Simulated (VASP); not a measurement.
Runs of VASP 6.6.1 on SnO. The structure is that of space group P4/nmm (No. 129), or close to it. The cells are those of the table. 

```csv
potentials or basis,cell,cutoff (eV),gap on the mesh (eV),pressure (GPa),largest force (eV/Å)
"VASP PAW LDA potentials, release 64 (Sn_d, O)","a = 3.944, b = 3.944, c = 4.587 Å, 4 atoms",520,0.36,-7.3,0.60
"VASP PAW LDA potentials, release 64 (Sn_d, O)","a = 3.974, b = 3.974, c = 4.350 Å, 4 atoms",520,(c),(a),0.03
"VASP PAW LDA potentials, release 64 (Sn_d, O_h)","a = 3.397, b = 3.397, c = 5.036 Å, 4 atoms",1340,none,(b),1.07
"VASP PAW LDA potentials, release 64 (Sn_d, O)","a = 4.106, b = 4.106, c = 4.231 Å, 4 atoms",520,0.79,-8.7,0.34
```

Alike in all rows: task single point; level LDA; no spin polarisation; k mesh 12 × 12 × 10; smearing gaussian 0.15 eV.

Problem. Estimate the missing entries.

Solution. (a) -5.2; (b) 22.7; (c) 0.48.

Caveats: spin-orbit coupling is left out, which moves the levels of the heavy elements; semilocal functionals underestimate gaps, and a narrow one can read as zero (at least some runs); the stress differs along the axes, from -9 to -3 GPa (at least some runs); the stress differs along the axes, from -8 to 1 GPa (at least some runs); the stress differs along the axes, from 6 to 31 GPa (at least some runs); forces of over 1 eV/Å act on the atoms, so gaps and moduli don't describe the material at rest (at least some runs); the stress differs along the axes, from -13 to -1 GPa (at least some runs).

A k mesh can miss the band edges, and the runs leave out spin-orbit coupling on Sn.

A gap of «none» marks levels without a gap at the run's occupations.

Run times: 4 timed runs behind this (LDA single point; inputs of 4 atoms) took 78 s to 14 min of wall time each, on one MPI rank of AMD EPYC 9R14 (Zen 4) or Intel Xeon 6975P-C (Granite Rapids). Launch command: `mpirun -np 1 vasp_std > vasp.out`. The hosts were shared with other jobs.
